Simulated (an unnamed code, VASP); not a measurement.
## One calculation of WC, two programs

The input INCAR:

```
PREC = Accurate
ENCUT = 520
EDIFF = 1E-6
ISMEAR = 0
SIGMA = 0.15
LREAL = F
LASPH = T
NELM = 80
ALGO = Normal
ISIF = 2
LWAVE = F
LCHARG = F
GGA = PS
NBANDS = 16
```

KPOINTS

```
Automatic mesh
0
Gamma
  24 24 22
```

Contents of POSCAR:

```
WC
1.0
    2.8114612563      0.0000000000      0.0000000000
   -1.4057306282      2.5100998657      0.0000000000
    0.0000000000      0.0000000000      2.8276119040
W C
1 1
Direct
    0.0000000000      0.0000000000      0.0000000000
    0.6666666667      0.3333333333      0.5000000000
```

Input for the unnamed code:

```yaml
crystal:
  lattice:
    - [2.8114612563, 0.0, 0.0]
    - [-1.4057306282, 2.5100998657, 0.0]
    - [0.0, 0.0, 2.827611904]
  atoms:
    - { symbol: W, position: [0.0, 0.0, 0.0] }
    - { symbol: C, position: [0.6666666667, 0.3333333333, 0.5] }
basis:
  ecutwfc: 420
kpoints:
  mp_grid: { grid: [24, 24, 22] }
hamiltonian:
  xc: pbesol
scf:
  occupations: { method: gaussian, width: 0.15 }
output:
  forces: true
  stress: true
  eigenvalues: true
```

Change from the starting cell: strain -0.0300 x Voigt [1, 0, 0, 0, 0, 0], atoms carried along.

Alike in both runs: task single point; functional PBEsol; k mesh 24 × 24 × 22; occupations gaussian, width 0.15 eV; no spin polarisation.

|  | VASP | unnamed code |
| --- | --- | --- |
| version | VASP 6.6.1 | unnamed code |
| potentials or method | VASP PAW PBE potentials, release 64 (W_sv, C) | scalar-relativistic, plane waves, PAW |
| plane-wave cutoff (eV) | 520 | 420 |
| valence electrons in the cell | 18 | 18 |

VASP gave:

| Quantity | Value |
| --- | --- |
| gap on the k mesh at the Fermi level (eV) | none |
| pressure (GPa) | 14.4 |
| traceless stress, the component that is largest in VASP (GPa) | 12.34 |
| rms of the force components (eV/Å) | 0.114 |

**Question.** Estimate the unnamed code's values.

**Answer.** gap on the k mesh at the Fermi level (eV): none; pressure (GPa): 12.9; traceless stress, the component that is largest in VASP (GPa): 12.40; rms of the force components (eV/Å): 0.112.

VASP's potentials were made for PBE, not for PBEsol. Atom by atom the forces differ by 0.003 eV/Å (rms over components). A gap of «none» marks a metal or a gap that the smearing closes. With one functional, cell and mesh, what is left measures potentials, basis and numerics.

Neither program's run includes spin-orbit coupling.

How long it took:

- unnamed code: 36 s of wall time on 1 thread of an Arm Neoverse V2, started by `dft run input.yaml --threads 1 --pin off --max-ram 2560MiB --backend cpu --events-out ev --progress --plain --runs-dir out`.

Each run was timed once on a shared host, so it is rough. A time includes anything else that the run computed. The unnamed code was a development build. These times show the scale of the cost.
